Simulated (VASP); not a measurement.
# W in VASP: single point with PBE+D3(BJ)

Aim: the single point of W with PBE+D3(BJ).

Program: VASP 6.6.1. These are calculated values, not measurements. Logs are shortened: lines on timing, memory, paths and dates and some standing lists are left out, and cuts for length are marked.

## Step 1: The cell of the first run

The cell holds a slab with vacuum, 4 atoms: a = 3.195 Å, b = 3.195 Å, c = 25.015 Å, α = 90.00°, β = 90.00°, γ = 90.00°.

## Step 2: Single point, PBE+D3(BJ)

Contents of INCAR:

```
SYSTEM = W
PREC     = Accurate       ! precision mode
ENCUT    = 400            ! plane-wave cutoff, eV
EDIFF    = 1E-6           ! SCF threshold, eV
ISMEAR   = 1              ! smearing method
SIGMA    = 0.1            ! smearing width, eV
LREAL    = .FALSE.        ! projectors in reciprocal space
LASPH    = .TRUE.         ! aspherical terms in the spheres
NELM     = 120            ! most SCF steps
ALGO     = Normal         ! electronic algorithm
ISIF     = 2              ! what is computed and relaxed
LWAVE    = .FALSE.        ! write WAVECAR
LCHARG   = .FALSE.        ! write CHGCAR
LDIPOL   = .TRUE.       
IDIPOL   = 3            
DIPOL    = 0.5 0.5 0.650
GGA      = PE             ! functional
IVDW     = 12             ! dispersion correction
NBANDS   = 36             ! bands
GGA_COMPAT= .FALSE.      
NELMDL   = -8
```

Contents of KPOINTS:

```
regular mesh
0
G
  10 10 1
  0 0 0
```

Contents of POSCAR:

```
W
1.0
    3.1954001040      0.0000000000      0.0000000000
    0.0000000000      3.1954001040      0.0000000000
    0.0000000000      0.0000000000     25.0151986598
W
4
Direct
    0.0000000000      0.0000000000      0.5598081611
    0.5000000000      0.5000000000      0.6186329454
    0.0000000000      0.0000000000      0.6841869422
    0.5000000000      0.5000000000      0.7387594593
```

Potentials or basis: VASP PAW PBE potentials, release 64 (W_sv).

Started as:

```sh
$ cat potpaw_PBE.64/W_sv/POTCAR > POTCAR
$ mpirun -np 1 vasp_std > vasp.out
```

OUTCAR:

```text
SYSTEM = W
   PREC = Accurate
   ENCUT = 400
   EDIFF = 1E-6
   ISMEAR = 1
   LREAL = .FALSE.
   LASPH = .TRUE.
   NELM = 120
   ISIF = 2
   GGA = PE
   IVDW = 12
   NELMDL = -8
 IVDW          = 12

 ion  position               nearest neighbor table
   1  0.000  0.000  0.560-   2 2.70   2 2.70   2 2.70   2 2.70   3 3.11
   2  0.500  0.500  0.619-   1 2.70   1 2.70   1 2.70   1 2.70   3 2.79   3 2.79   3 2.79   3 2.79
                             4 3.00
   3  0.000  0.000  0.684-   4 2.64   4 2.64   4 2.64   4 2.64   2 2.79   2 2.79   2 2.79   2 2.79
                             1 3.11
   4  0.500  0.500  0.739-   3 2.64   3 2.64   3 2.64   3 2.64   2 3.00

  LATTYP: Found a simple tetragonal cell.
 ALAT       =     3.1954001040
 C/A-ratio  =     7.8285027995

  Lattice vectors:

 A1 = (   3.1954001040,   0.0000000000,   0.0000000000)
 A2 = (   0.0000000000,   3.1954001040,   0.0000000000)
 A3 = (   0.0000000000,   0.0000000000,  25.0151986598)

Analysis of symmetry for initial positions (statically):
=====================================================================
 Subroutine PRICEL returns:
 Original cell was already a primitive cell.

 Routine SETGRP: Setting up the symmetry group for a
 simple tetragonal supercell.

 Subroutine GETGRP returns: Found  8 space group operations
 (whereof  8 operations were pure point group operations)
 out of a pool of 16 trial point group operations.

The static configuration has the point symmetry C_4v.

Analysis of symmetry for dynamics (positions and initial velocities):
=====================================================================
 Subroutine PRICEL returns:
 Original cell was already a primitive cell.

 Routine SETGRP: Setting up the symmetry group for a
 simple tetragonal supercell.

 Subroutine GETGRP returns: Found  8 space group operations
 (whereof  8 operations were pure point group operations)
 out of a pool of 16 trial point group operations.

The dynamic configuration has the point symmetry C_4v.

 Subroutine INISYM returns: Found  8 space group operations
 (whereof  8 operations are pure point group operations),
 and found     1 'primitive' translations

----------------------------------------------------------------------------------------

                                     Primitive cell

  volume of cell :     255.4197

  direct lattice vectors                    reciprocal lattice vectors
     3.195400104  0.000000000  0.000000000     0.312949855  0.000000000  0.000000000
     0.000000000  3.195400104  0.000000000     0.000000000  0.312949855  0.000000000
     0.000000000  0.000000000 25.015198660     0.000000000  0.000000000  0.039975697

  length of vectors
     3.195400104  3.195400104 25.015198660     0.312949855  0.312949855  0.039975697

  position of ions in fractional coordinates (direct lattice)
     0.000000000  0.000000000  0.559808161
     0.500000000  0.500000000  0.618632945
     0.000000000  0.000000000  0.684186942
     0.500000000  0.500000000  0.738759459

  ion indices of the primitive-cell ions
   primitive index   ion index
                 1           1
                 2           2
                 3           3
                 4           4

----------------------------------------------------------------------------------------

 KPOINTS: regular mesh

Automatic generation of k-mesh.
 Grid dimensions read from file:
 generate k-points for:   10   10    1

 Generating k-lattice:

  Cartesian coordinates                     Fractional coordinates (reciprocal lattice)
     0.031294986  0.000000000  0.000000000     0.100000000  0.000000000  0.000000000
     0.000000000  0.031294986  0.000000000     0.000000000  0.100000000  0.000000000
     0.000000000  0.000000000  0.039975697     0.000000000  0.000000000  1.000000000

  Length of vectors
     0.031294986  0.031294986  0.039975697

  Shift w.r.t. Gamma in fractional coordinates (k-lattice)
     0.000000000  0.000000000  0.000000000

 Subroutine IBZKPT returns following result:
 ===========================================

 Found     21 irreducible k-points:

 Following reciprocal coordinates:
            Coordinates               Weight
  0.000000  0.000000  0.000000      1.000000
  0.100000  0.000000  0.000000      4.000000
  0.200000  0.000000  0.000000      4.000000
  0.300000  0.000000  0.000000      4.000000
  0.400000  0.000000  0.000000      4.000000
  0.500000  0.000000  0.000000      2.000000
[... 13 lines left out ...]
  0.500000  0.400000  0.000000      4.000000
  0.500000  0.500000  0.000000      1.000000
   k-points           NKPTS =     21   k-points in BZ     NKDIM =     21   number of bands    NBANDS=     36
   number of dos      NEDOS =    301   number of ions     NIONS =      4
   total plane-waves  NPLWV =  96768
   dimension x,y,z NGX =    24 NGY =   24 NGZ =  168
   dimension x,y,z NGXF=    48 NGYF=   48 NGZF=  336
   ions per type =               4
   NGX,Y,Z   is equivalent  to a cutoff of  12.49, 12.49, 11.16 a.u.
   NGXF,Y,Z  is equivalent  to a cutoff of  24.97, 24.97, 22.33 a.u.
 SYSTEM =  W
   PREC   = accura    normal or accurate (medium, high low for compatibility)
   ISTART =      0    job   : 0-new  1-cont  2-samecut
   ICHARG =      2    charge: 1-file 2-atom 10-const
   ISPIN  =      1    spin polarized calculation?
   LNONCOLLINEAR =      F non collinear calculations
   LSORBIT =      F    spin-orbit coupling
   LASPH  =      T    aspherical Exc in radial PAW
   ENCUT  =  400.0 eV  29.40 Ry    5.42 a.u.   5.21  5.21 40.79*2*pi/ulx,y,z
   NELM   =    120;   NELMIN=  2; NELMDL= -8     # of ELM steps
   EDIFF  = 0.1E-05   stopping-criterion for ELM
   LREAL  =      F    real-space projection
   EDIFFG = 0.1E-04   stopping-criterion for IOM
   NSW    =      0    number of steps for IOM
   IBRION =     -1    ionic relax: 0-MD 1-quasi-New 2-CG
   NFREE  =      0    steps in history (QN), initial steepest desc. (CG)
   ISIF   =      2    stress and relaxation
   ISYM   =      2    0-nonsym 1-usesym 2-fastsym
   POTIM  = 0.5000    time-step for ionic-motion
   TEBEG  =    0.0;   TEEND  =   0.0 temperature during run
   PSTRESS=    0.0 pullay stress
   NELECT =      56.0000    total number of electrons
   NUPDOWN=      -1.0000    fix difference up-down
   EMIN   =  10.00;   EMAX   =-10.00  energy-range for DOS
   EFERMI =   0.00;   METHOD = LEGACY
   ISMEAR =     1;   SIGMA  =   0.10  broadening in eV -4-tet -1-fermi 0-gaus
   EFERMI_NEDOS =   21; number of points for ismear=-14 and -15
   IALGO  =     38    algorithm
   IMIX   =      4    mixing-type and parameters
     AMIX     =   0.40;   BMIX     =  1.00
     AMIX_MAG =   1.60;   BMIX_MAG =  1.00
  volume/ion in A,a.u.               =      63.85       430.91
  Fermi-wavevector in a.u.,A,eV,Ry     =   0.987157  1.865455 13.258578  0.974478
  Thomas-Fermi vector in A             =   2.118590
   LORBIT       =      0    0 simple, 1 ext, 2 COOP (PROOUT), +10 PAW based schemes
   GGA     = PE    functional components
   LHFCALC =     F    Hartree Fock is set to
   AEXX    =    0.0000 exact exchange contribution
   IVDW    =    12    specifies the selected vdW correction
   LEPSILON=     F    determine dielectric tensor
   LRPA    =     F    only Hartree local field effects (RPA)
 non-spin polarized calculation
 Methfessel and Paxton  Order N= 1 SIGMA  =   0.10
  energy-cutoff  :      400.00
  volume of cell :      255.42
 maximum number of plane-waves:      4673
 NGX is ok and might be reduce to    24
   NGX = 11   NGY = 11   NGZ = 81

 dipolmoment           0.000000      0.000000     -0.000150 electrons x Angstroem

 number of electron      55.9999978 magnetization

 dipolmoment           0.000000      0.000000      0.000450 electrons x Angstroem

 Free energy of the ion-electron system (eV)
  ---------------------------------------------------
  ext. energy  EPLUGINS =         0.00000000
  ---------------------------------------------------
  free energy    TOTEN  =       -46.67139304 eV

  energy without entropy =      -46.66470147  energy(sigma->0) =      -46.66916252

 E-fermi :  -0.2160     XC(G=0):  -4.3466

 val. band max:       -0.2180006858   @ k =   0.2000   0.1000   0.0000
 cond. band min:      -0.2022903929   @ k =   0.5000   0.3000   0.0000
 fundamental gap:      0.0157102928
 Fermi energy:        -0.2160145152

 k-point     1 :       0.0000    0.0000    0.0000
  band No.  band energies     occupation
      1     -74.0866      2.00000
      2     -74.0055      2.00000
      3     -73.9205      2.00000
      4     -73.8116      2.00000
      5     -38.5222      2.00000
      6     -38.5222      2.00000
[... 28 lines left out ...]
     35       2.6343      0.00000
     36       3.2201      0.00000

 k-point     2 :       0.1000    0.0000    0.0000
  band No.  band energies     occupation
      1     -74.0813      2.00000
      2     -74.0017      2.00000
      3     -73.9230      2.00000
      4     -73.8154      2.00000
      5     -38.6034      2.00000
      6     -38.5082      2.00000
[... 28 lines left out ...]
     35       2.3829      0.00000
     36       2.6174      0.00000

 k-point     3 :       0.2000    0.0000    0.0000
  band No.  band energies     occupation
      1     -74.0662      2.00000
      2     -73.9911      2.00000
      3     -73.9306      2.00000
      4     -73.8262      2.00000
      5     -38.6981      2.00000
      6     -38.6050      2.00000
[... 28 lines left out ...]
     35       2.5211      0.00000
     36       2.5743      0.00000

 k-point     4 :       0.3000    0.0000    0.0000
  band No.  band energies     occupation
      1     -74.0441      2.00000
      2     -73.9760      2.00000
      3     -73.9428      2.00000
      4     -73.8420      2.00000
      5     -38.7784      2.00000
      6     -38.7208      2.00000
[... 28 lines left out ...]
     35       2.3360      0.00000
     36       2.7603      0.00000

 k-point     5 :       0.4000    0.0000    0.0000
  band No.  band energies     occupation
      1     -74.0191      2.00000
      2     -73.9676      2.00000
      3     -73.9522      2.00000
      4     -73.8587      2.00000
      5     -38.8313      2.00000
      6     -38.8011      2.00000
[... 538 lines left out ...]
 k-point    19 :       0.4000    0.4000    0.0000
  band No.  band energies     occupation
      1     -73.9983      2.00000
      2     -73.9697      2.00000
      3     -73.9418      2.00000
      4     -73.8596      2.00000
      5     -38.8378      2.00000
      6     -38.8007      2.00000
[... 28 lines left out ...]
     35       2.9604      0.00000
     36       3.2572      0.00000

 k-point    20 :       0.5000    0.4000    0.0000
  band No.  band energies     occupation
      1     -73.9953      2.00000
      2     -73.9709      2.00000
      3     -73.9404      2.00000
      4     -73.8598      2.00000
      5     -38.8476      2.00000
      6     -38.8416      2.00000
[... 28 lines left out ...]
     35       3.2234      0.00000
     36       3.2508      0.00000

 k-point    21 :       0.5000    0.5000    0.0000
  band No.  band energies     occupation
      1     -73.9946      2.00000
      2     -73.9702      2.00000
      3     -73.9397      2.00000
      4     -73.8590      2.00000
      5     -38.8702      2.00000
      6     -38.8702      2.00000
[... 28 lines left out ...]
     35       3.0702      0.00000
     36       3.0909      0.00000

------------------------ aborting loop because EDIFF is reached ----------------------------------------

 vacuum level on the upper side and lower side of the slab       (xc-potential included)        -0.000        -0.008

 Edisp (eV)   -1.65971

 E8    (eV) :    -0.8920

  FORCE on cell =-STRESS in cart. coord.  units (eV):
  Direction    XX          YY          ZZ          XY          YZ          ZX
  --------------------------------------------------------------------------------------
  -------------------------------------------------------------------------------------
  Total      -5.81918    -5.81918    -1.06451     0.00000    -0.00000    -0.00000
  in kB     -36.50213   -36.50213    -6.67736     0.00000    -0.00000    -0.00000
  external pressure =      -26.56 kB  Pullay stress =        0.00 kB

 VOLUME and BASIS-vectors are now :
 -----------------------------------------------------------------------------
  energy-cutoff  :      400.00
  volume of cell :      255.42
      direct lattice vectors                 reciprocal lattice vectors
     3.195400104  0.000000000  0.000000000     0.312949855  0.000000000  0.000000000
     0.000000000  3.195400104  0.000000000     0.000000000  0.312949855  0.000000000
     0.000000000  0.000000000 25.015198660     0.000000000  0.000000000  0.039975697

 POSITION                                       TOTAL-FORCE (eV/Angst)
 -----------------------------------------------------------------------------------
      0.00000      0.00000     14.00371         0.000000     -0.000000      1.232498
      1.59770      1.59770     15.47523         0.000000      0.000000     -1.711454
      0.00000      0.00000     17.11507         0.000000     -0.000000      0.459991
      1.59770      1.59770     18.48021         0.000000     -0.000000      0.018964
 -----------------------------------------------------------------------------------
    total drift:                                0.000000      0.000000      0.000050

  FREE ENERGIE OF THE ION-ELECTRON SYSTEM (eV)
  ---------------------------------------------------
  free  energy   TOTEN  =       -48.3311063561 eV

  energy  without entropy=      -48.3244147929  energy(sigma->0) =      -48.32887584

 vacuum level on the upper side and lower side of the slab         3.871         3.864
```

Run time: 4.5 min. Hardware: 1 thread of Intel Xeon Platinum 8488C (Sapphire Rapids), shared host; peak memory 0.34 GiB.

Results:

| Item | Value |
| --- | --- |
| Free energy | -48.3311 eV |
| Largest force | 1.711 eV/Å |
| Band gap on the k mesh | zero (bands 28 and 29 overlap by 1.75 eV) |
| Dispersion energy per atom | -0.415 eV |

Forces in eV/Å, atoms in the order of the input:
```
W    0.000  0.000  1.232
W    0.000  0.000 -1.711
W    0.000  0.000  0.460
W    0.000  0.000  0.019
```

Caveat: spin-orbit coupling is left out, which moves the levels of the heavy elements.
